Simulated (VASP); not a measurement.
## TlSbO2: single point with r2SCAN

Crystal: TlSbO2.

```
Tl Sb O
1.0
     1.76321    1.01799    6.49468
    -1.76321    1.01799    6.49468
     0.00000   -2.03598    6.49468
Tl Sb O
1 1 2
Direct
  0.99288 0.99491 0.01219
  0.51419 0.50569 0.48337
  0.23402 0.21147 0.23462
  0.75992 0.79444 0.76968
```

| Property | Result |
| --- | --- |
| Program | VASP 6.6.1 |
| Task | single point |
| Functional | r2SCAN |
| Potentials or basis | VASP PAW PBE potentials, release 64 (Tl_d, Sb, O) |
| Cutoff | 520 eV |
| k mesh | 4 × 4 × 4 |
| Occupations | fermi-dirac, width 0.069 eV |
| Spin | no spin polarisation |

* Pressure: -1.0 GPa
* Largest force: 0.272 eV/Å
* Band gap on the k mesh: zero (band 15 reaches 6.61 eV, above the bottom of band 16 at 6.52 eV)

Forces on the atoms (eV/Å):
```
Tl   0.014  0.034  0.065
Sb   0.092  0.188 -0.128
O   -0.271 -0.013  0.008
O    0.165 -0.209  0.055
```

Stress tensor (GPa, compression positive):
```
-1.00 -0.35 -1.04
-0.35 -1.29  0.51
-1.04  0.51 -0.72
```

Levels at points of the mesh, in eV from the Fermi level:
```tsv
k point	band 12	band 13	band 14	band 15	band 16	band 17	band 18	band 19
(0.00, 0.00, 0.00)	-3.52	-3.31	-3.24	-0.67	-0.10	4.39	4.91	6.09
(0.50, 0.00, 0.00)	-3.85	-3.27	-2.68	-1.05	0.82	2.21	4.81	5.12
(0.00, 0.50, 0.00)	-3.76	-3.22	-2.77	-0.85	0.70	2.46	5.14	5.21
(0.00, 0.00, 0.50)	-3.84	-3.26	-2.70	-1.01	0.80	2.23	4.88	5.12
(0.50, 0.50, 0.00)	-4.23	-3.11	-2.89	-0.56	0.04	3.09	4.75	5.54
(0.50, 0.00, 0.50)	-4.41	-3.04	-2.74	-0.53	0.19	3.06	4.91	5.46
(0.00, 0.50, 0.50)	-4.21	-3.13	-2.91	-0.55	0.00	3.12	4.71	5.54
(0.50, 0.50, 0.50)	-3.36	-3.25	-2.75	-1.86	1.03	4.37	4.62	5.12
```

Run time: 7.5 min on 1 thread of Intel(R) Xeon(R) 6975P-C (Granite Rapids) (shared host), peak memory 0.45 GiB.

Caveat: the k points lie up to 0.52 Å⁻¹ apart; the PAW data sets were made with another functional, which shifts forces and pressure a little; spin-orbit coupling is left out, which moves the levels of the heavy elements.
